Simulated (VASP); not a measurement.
# TiS2 (P-3m1) in VASP: a series of runs

TiS2 is run at these levels: PBE; tasks: single point, relaxation of cell and atoms.

All numbers are computed with VASP 6.6.1; they aren't measurements. Logs are shortened: lines on timing, memory, paths and dates and some standing lists are left out, and cuts for length are marked.

## Step 1: The cell of the first run

The structure is trigonal, space group P-3m1 (No. 164). The conventional cell has a = 3.416 Å, b = 3.416 Å, c = 6.559 Å, α = 90.00°, β = 90.00°, γ = 120.00°. Within 3.2 Å of Ti (site symmetry -3m) lie 6 S at 2.43 Å. S (site symmetry 3m) has 3 Ti at 2.43 Å within 3.2 Å.

## Step 2: Single point, PBE

Input file INCAR:

```
SYSTEM = TiS2
ALGO     = Normal         ! electronic algorithm
EDIFF    = 1E-6           ! SCF threshold, eV
ENCUT    = 500            ! plane-wave cutoff, eV
GGA      = PE             ! functional
GGA_COMPAT= .False.      
ISIF     = 2              ! what is computed and relaxed
ISMEAR   = 0              ! smearing method
LASPH    = .True.         ! aspherical terms in the spheres
LCHARG   = .False.        ! write CHGCAR
LREAL    = .False.        ! projectors in reciprocal space
LWAVE    = .False.        ! write WAVECAR
NBANDS   = 19             ! bands
NELM     = 120            ! most SCF steps
PREC     = Accurate       ! precision mode
SIGMA    = 0.1            ! smearing width, eV
```

Input file KPOINTS:

```
k-points
0
Gamma
  18 18 8
  0 0 0
```

Input file POSCAR:

```
TiS2
1.0
    3.4161515848     -0.0000002890      0.0000000000
   -1.7080755421      2.9584742001      0.0000000000
    0.0000000000      0.0000000000      6.5592155842
Ti S
1 2
Direct
    0.0000000000      0.0000000000      0.0000000000
    0.3333333333      0.6666666667      0.2162061747
    0.6666666667      0.3333333333      0.7837938253
```

Potentials or basis: VASP PAW PBE potentials, release 64 (Ti_sv, S).

The run is started by

```console
$ cat potpaw_PBE.64/Ti_sv/POTCAR potpaw_PBE.64/S/POTCAR > POTCAR
$ mpirun -np 1 vasp_std > vasp.out
```

OUTCAR:

```text
SYSTEM = TiS2
   EDIFF = 1E-6
   ENCUT = 500
   GGA = PE
   ISIF = 2
   ISMEAR = 0
   LASPH = .True.
   LREAL = .False.
   NELM = 120
   PREC = Accurate

 ion  position               nearest neighbor table
   1  0.000  0.000  0.000-   2 2.43   3 2.43   2 2.43   3 2.43   3 2.43   2 2.43
   2  0.333  0.667  0.216-   1 2.43   1 2.43   1 2.43
   3  0.667  0.333  0.784-   1 2.43   1 2.43   1 2.43

  LATTYP: Found a hexagonal cell.
 ALAT       =     3.4161515848
 C/A-ratio  =     1.9200598748

  Lattice vectors:

 A1 = (   3.4161515848,  -0.0000002890,   0.0000000000)
 A2 = (  -1.7080755421,   2.9584742001,   0.0000000000)
 A3 = (   0.0000000000,   0.0000000000,   6.5592155842)

Analysis of symmetry for initial positions (statically):
=====================================================================
 Subroutine PRICEL returns:
 Original cell was already a primitive cell.

 Routine SETGRP: Setting up the symmetry group for a
 hexagonal supercell.

 Subroutine GETGRP returns: Found 12 space group operations
 (whereof 12 operations were pure point group operations)
 out of a pool of 24 trial point group operations.

The static configuration has the point symmetry D_3d.

Analysis of symmetry for dynamics (positions and initial velocities):
=====================================================================
 Subroutine PRICEL returns:
 Original cell was already a primitive cell.

 Routine SETGRP: Setting up the symmetry group for a
 hexagonal supercell.

 Subroutine GETGRP returns: Found 12 space group operations
 (whereof 12 operations were pure point group operations)
 out of a pool of 24 trial point group operations.

The dynamic configuration has the point symmetry D_3d.

 Subroutine INISYM returns: Found 12 space group operations
 (whereof 12 operations are pure point group operations),
 and found     1 'primitive' translations

----------------------------------------------------------------------------------------

                                     Primitive cell

  volume of cell :      66.2913

  direct lattice vectors                    reciprocal lattice vectors
     3.416151585 -0.000000289  0.000000000     0.292727071  0.169006020  0.000000000
    -1.708075542  2.958474200  0.000000000     0.000000029  0.338012090  0.000000000
     0.000000000  0.000000000  6.559215584     0.000000000  0.000000000  0.152457255

  length of vectors
     3.416151585  3.416151585  6.559215584     0.338012090  0.338012090  0.152457255

  position of ions in fractional coordinates (direct lattice)
     0.000000000  0.000000000  0.000000000
     0.333333333  0.666666667  0.216206175
     0.666666667  0.333333333  0.783793825

  ion indices of the primitive-cell ions
   primitive index   ion index
                 1           1
                 2           2
                 3           3

----------------------------------------------------------------------------------------

 KPOINTS: k-points

Automatic generation of k-mesh.
 Grid dimensions read from file:
 generate k-points for:   18   18    8

 Generating k-lattice:

  Cartesian coordinates                     Fractional coordinates (reciprocal lattice)
     0.016262615  0.009389223  0.000000000     0.055555556  0.000000000  0.000000000
     0.000000002  0.018778449  0.000000000    -0.000000000  0.055555556  0.000000000
     0.000000000  0.000000000  0.019057157     0.000000000  0.000000000  0.125000000

  Length of vectors
     0.018778449  0.018778449  0.019057157

  Shift w.r.t. Gamma in fractional coordinates (k-lattice)
     0.000000000  0.000000000  0.000000000

 Subroutine IBZKPT returns following result:
 ===========================================

 Found    266 irreducible k-points:

 Following reciprocal coordinates:
            Coordinates               Weight
  0.000000  0.000000  0.000000      1.000000
  0.055556  0.000000  0.000000      6.000000
  0.111111  0.000000  0.000000      6.000000
  0.166667  0.000000  0.000000      6.000000
  0.222222 -0.000000  0.000000      6.000000
  0.277778  0.000000  0.000000      6.000000
[... 16 lines left out ...]
  0.333333  0.111111  0.000000     12.000000
  0.388889  0.111111  0.000000     12.000000
 [... further k-points ...]
   k-points           NKPTS =    266   k-points in BZ     NKDIM =    266   number of bands    NBANDS=     19
   number of dos      NEDOS =    301   number of ions     NIONS =      3
   total plane-waves  NPLWV =  37632
   dimension x,y,z NGX =    28 NGY =   28 NGZ =   48
   dimension x,y,z NGXF=    56 NGYF=   56 NGZF=   96
   ions per type =               1   2
   NGX,Y,Z   is equivalent  to a cutoff of  13.63, 13.63, 12.17 a.u.
   NGXF,Y,Z  is equivalent  to a cutoff of  27.25, 27.25, 24.33 a.u.
 SYSTEM =  TiS2
   PREC   = accura    normal or accurate (medium, high low for compatibility)
   ISTART =      0    job   : 0-new  1-cont  2-samecut
   ICHARG =      2    charge: 1-file 2-atom 10-const
   ISPIN  =      1    spin polarized calculation?
   LNONCOLLINEAR =      F non collinear calculations
   LSORBIT =      F    spin-orbit coupling
   LASPH  =      T    aspherical Exc in radial PAW
   ENCUT  =  500.0 eV  36.75 Ry    6.06 a.u.   6.23  6.23 11.96*2*pi/ulx,y,z
   NELM   =    120;   NELMIN=  2; NELMDL= -5     # of ELM steps
   EDIFF  = 0.1E-05   stopping-criterion for ELM
   LREAL  =      F    real-space projection
   EDIFFG = 0.1E-04   stopping-criterion for IOM
   NSW    =      0    number of steps for IOM
   IBRION =     -1    ionic relax: 0-MD 1-quasi-New 2-CG
   NFREE  =      0    steps in history (QN), initial steepest desc. (CG)
   ISIF   =      2    stress and relaxation
   ISYM   =      2    0-nonsym 1-usesym 2-fastsym
   POTIM  = 0.5000    time-step for ionic-motion
   TEBEG  =    0.0;   TEEND  =   0.0 temperature during run
   PSTRESS=    0.0 pullay stress
   NELECT =      24.0000    total number of electrons
   NUPDOWN=      -1.0000    fix difference up-down
   EMIN   =  10.00;   EMAX   =-10.00  energy-range for DOS
   EFERMI =   0.00;   METHOD = LEGACY
   ISMEAR =     0;   SIGMA  =   0.10  broadening in eV -4-tet -1-fermi 0-gaus
   EFERMI_NEDOS =   21; number of points for ismear=-14 and -15
   IALGO  =     38    algorithm
   IMIX   =      4    mixing-type and parameters
     AMIX     =   0.40;   BMIX     =  1.00
     AMIX_MAG =   1.60;   BMIX_MAG =  1.00
  volume/ion in A,a.u.               =      22.10       149.12
  Fermi-wavevector in a.u.,A,eV,Ry     =   1.166791  2.204915 18.522980  1.361401
  Thomas-Fermi vector in A             =   2.303299
   LORBIT       =      0    0 simple, 1 ext, 2 COOP (PROOUT), +10 PAW based schemes
   GGA     = PE    functional components
   LHFCALC =     F    Hartree Fock is set to
   AEXX    =    0.0000 exact exchange contribution
   IVDW    =     0    specifies the selected vdW correction
   LEPSILON=     F    determine dielectric tensor
   LRPA    =     F    only Hartree local field effects (RPA)
 non-spin polarized calculation
 Gauss-broadening in eV      SIGMA  =   0.10
  energy-cutoff  :      500.00
  volume of cell :       66.29
 maximum number of plane-waves:      1715
 NGX is ok and might be reduce to    28

 number of electron      24.0000001 magnetization

 Free energy of the ion-electron system (eV)
  ---------------------------------------------------
  ext. energy  EPLUGINS =         0.00000000
  ---------------------------------------------------
  free energy    TOTEN  =       -19.96615158 eV

  energy without entropy =      -19.96494970  energy(sigma->0) =      -19.96555064

 E-fermi :   3.9090     XC(G=0):  -9.1580

 val. band max:        3.7181685319   @ k =   0.0000   0.0556   0.1250
 cond. band min:       3.9173601578   @ k =   0.0000   0.0000   0.5000
 fundamental gap:      0.1991916258
 Fermi energy:         3.9090229205

 k-point     1 :       0.0000    0.0000    0.0000
  band No.  band energies     occupation
      1     -53.7991      2.00000
      2     -30.0229      2.00000
      3     -29.9726      2.00000
      4     -29.9726      2.00000
      5      -9.6257      2.00000
      6      -8.3229      2.00000
[... 11 lines left out ...]
     18       9.9847      0.00000
     19      10.2487      0.00000

 k-point     2 :       0.0556    0.0000    0.0000
  band No.  band energies     occupation
      1     -53.7987      2.00000
      2     -30.0221      2.00000
      3     -29.9764      2.00000
      4     -29.9735      2.00000
      5      -9.5900      2.00000
      6      -8.3123      2.00000
[... 11 lines left out ...]
     18      10.1144      0.00000
     19      10.4733      0.00000

 k-point     3 :       0.1111    0.0000    0.0000
  band No.  band energies     occupation
      1     -53.7977      2.00000
      2     -30.0200      2.00000
      3     -29.9874      2.00000
      4     -29.9760      2.00000
      5      -9.4849      2.00000
      6      -8.2816      2.00000
[... 11 lines left out ...]
     18      10.4455      0.00000
     19      11.0009      0.00000

 k-point     4 :       0.1667    0.0000    0.0000
  band No.  band energies     occupation
      1     -53.7962      2.00000
      2     -30.0168      2.00000
      3     -30.0040      2.00000
      4     -29.9798      2.00000
      5      -9.3171      2.00000
      6      -8.2340      2.00000
[... 407 lines left out ...]
     18      11.2760      0.00000
     19      12.0597      0.00000

 k-point    23 :       0.3333    0.1111    0.0000
  band No.  band energies     occupation
      1     -53.7884      2.00000
      2     -30.0802      2.00000
      3     -30.0064      2.00000
      4     -29.9999      2.00000
      5      -8.2974      2.00000
      6      -7.9869      2.00000
[... 11 lines left out ...]
     18      11.0800      0.00000
     19      11.6037      0.00000

 k-point    24 :       0.3889    0.1111    0.0000
  band No.  band energies     occupation
      1     -53.7875      2.00000
      2     -30.0895      2.00000
      3     -30.0095      2.00000
      4     -29.9980      2.00000
      5      -8.1406      2.00000
      6      -7.9573      2.00000
[... 11 lines left out ...]
     18      11.0018      0.00000
     19      11.2970      0.00000

 [... further k-points ...]

------------------------ aborting loop because EDIFF is reached ----------------------------------------

  FORCE on cell =-STRESS in cart. coord.  units (eV):
  Direction    XX          YY          ZZ          XY          YZ          ZX
  --------------------------------------------------------------------------------------
  -------------------------------------------------------------------------------------
  Total       -0.0273954     -0.0273954      0.0169228     -0.0000000     -0.0000000      0.0000000
  in kB       -0.6621124     -0.6621124      0.4090020     -0.0000000     -0.0000000      0.0000000
  external PRESSURE =      -0.3050743 kB  Pullay stress =       0.0000000 kB

 VOLUME and BASIS-vectors are now :
 -----------------------------------------------------------------------------
  energy-cutoff  :      500.00
  volume of cell :       66.29
      direct lattice vectors                 reciprocal lattice vectors
     3.416151585 -0.000000289  0.000000000     0.292727071  0.169006020  0.000000000
    -1.708075542  2.958474200  0.000000000     0.000000029  0.338012090  0.000000000
     0.000000000  0.000000000  6.559215584     0.000000000  0.000000000  0.152457255

 POSITION                                       TOTAL-FORCE (eV/Angst)
 -----------------------------------------------------------------------------------
      0.00000      0.00000      0.00000        -0.000000      0.000000      0.000000
      0.00000      1.97232      1.41814         0.000000     -0.000000      0.007789
      1.70808      0.98616      5.14107        -0.000000      0.000000     -0.007789
 -----------------------------------------------------------------------------------
    total drift:                               -0.000000     -0.000000      0.000000

  FREE ENERGIE OF THE ION-ELECTRON SYSTEM (eV)
  ---------------------------------------------------
  free  energy   TOTEN  =       -19.9661515816 eV

  energy  without entropy=      -19.9649496985  energy(sigma->0) =      -19.96555064
```

Run time: 10 min. Hardware: 1 thread of AMD EPYC 9755, shared host; peak memory 0.37 GiB.

Results:

- Free energy: -19.9662 eV
- Pressure: 0.0 GPa
- Largest force: 0.008 eV/Å
- Band gap on the k mesh: zero (bands 12 and 13 overlap by 0.01 eV)

Forces in eV/Å, atoms in the order of the input:
```
Ti   0.000  0.000  0.000
S    0.000  0.000  0.008
S    0.000  0.000 -0.008
```

Caveat: this functional lacks dispersion, which binds layers or chains, so the pressure and a relaxed spacing across them are unreliable.

## Step 3: Relaxation of cell and atoms, PBE

This run uses another cell than the first one, of 19.14 Å³/atom.

Input file INCAR:

```
  PREC = Accurate
  ENCUT = 500
  EDIFF = 1E-7
  ISMEAR = 0
  SIGMA = 0.1
  LREAL = False
  LASPH = True
  NELM = 120
  ALGO = Normal
  ISIF = 3
  LWAVE = False
  LCHARG = False
  GGA = PE
  IBRION = 2
  NSW = 70
  EDIFFG = -0.02
  GGA_COMPAT = False
  NELMIN = 4
```

Input file KPOINTS:

```
Automatic mesh
0
Gamma
  18 18 8
```

Input file POSCAR:

```
TiS2
1.0
    3.4120010000      0.0000000000      0.0000000000
   -1.7060000000      2.9548790000      0.0000000000
    0.0000000000      0.0000000000      5.6950000000
Ti S
1 2
Direct
    0.0000000000      0.0000000000      0.0000000000
    0.3333330000      0.6666670000      0.2500000000
    0.6666670000      0.3333330000      0.7500000000
```

Potentials or basis: VASP PAW PBE potentials, release 64 (Ti_sv, S).

The run is started by

```console
$ cat potpaw_PBE.64/Ti_sv/POTCAR potpaw_PBE.64/S/POTCAR > POTCAR
$ mpirun -np 1 vasp_std > vasp.out
```

Run time: 67 min. Hardware: 1 thread of AMD EPYC 9755, shared host; peak memory 0.35 GiB.

The run converged. Its results:

```
Free energy                           : -19.9599 eV
Relaxed volume                        : 21.03 Å³/atom
Relaxed cell                          : a = 3.416 Å, b = 3.416 Å, c = 6.242 Å, α = 90.00°, β = 90.00°, γ = 120.00°
Space group after relaxing (to 0.1 Å) : P-3m1 (No. 164)
Energy gained by relaxing             : 10.1 meV/atom
Ionic steps                           : 13
Pressure after relaxing               : -0.1 GPa
Largest force after relaxing          : 0.013 eV/Å
Band gap on the k mesh                : zero (bands 12 and 13 overlap by 0.04 eV)
```

Forces in eV/Å, atoms in the order of the input:
```
Ti   0.000  0.000  0.000
S    0.000  0.000 -0.013
S    0.000  0.000  0.013
```

Stress tensor (GPa, compression positive):
```
-0.11  0.00  0.00
 0.00 -0.11  0.00
 0.00  0.00  0.02
```

Step by step:
| step | energy change (eV) | largest force (eV/Å) | pressure (GPa) | volume (Å³) |
| --- | --- | --- | --- | --- |
| 1 | 0.0000 | 0.1412 | 0.35 | 57.42 |
| 2 | -0.0037 | 0.1490 | 0.21 | 57.77 |
| 3 | -0.0124 | 0.1714 | -0.25 | 58.81 |
| 4 | -0.0218 | 0.2143 | -0.96 | 60.92 |
| 5 | -0.0245 | 0.1398 | -0.47 | 60.89 |
| 6 | -0.0265 | 0.0101 | 0.37 | 60.85 |
| 7 | -0.0266 | 0.0018 | 0.44 | 60.84 |
| 8 | -0.0270 | 0.0094 | 0.45 | 61.01 |
| 9 | -0.0281 | 0.0333 | 0.45 | 61.50 |
| 10 | -0.0292 | 0.0827 | 0.51 | 62.48 |
| 11 | -0.0298 | 0.0602 | -0.46 | 63.40 |
| 12 | -0.0301 | 0.0054 | -0.09 | 63.05 |
| 13 | -0.0302 | 0.0128 | -0.07 | 63.08 |

Final structure:
```
Ti S
1.0
     3.41586    0.00000    0.00000
    -1.70793    2.95822    0.00000
     0.00000    0.00000    6.24225
Ti S
1 2
Direct
  0.00000 0.00000 0.00000
  0.33333 0.66667 0.22736
  0.66667 0.33333 0.77264
```

Levels at points of the mesh, in eV from the Fermi level:
| k point | band 8 | band 9 | band 10 | band 11 | band 12 | band 13 | band 14 | band 15 | band 16 |
| --- | --- | --- | --- | --- | --- | --- | --- | --- | --- |
| (0.00, 0.00, 0.00) | -2.75 | -2.75 | -0.60 | 0.05 | 0.05 | 0.47 | 0.47 | 0.93 | 3.57 |
| (0.50, 0.00, 0.00) | -3.87 | -2.83 | -2.67 | -2.24 | -1.43 | 0.18 | 1.49 | 1.88 | 3.69 |
| (0.00, 0.00, 0.50) | -2.73 | -2.73 | -2.03 | 0.00 | 0.00 | 0.47 | 0.47 | 1.36 | 3.67 |
| (0.50, 0.00, 0.50) | -4.17 | -2.81 | -2.72 | -1.58 | -1.33 | 0.01 | 1.49 | 1.86 | 3.50 |

Caveat: this functional lacks dispersion, which binds layers or chains, so the pressure and a relaxed spacing across them are unreliable. PBE usually gives volumes a little too large and moduli too small.

The gap in the log of VASP goes by the Fermi energy; the results here count the filled bands.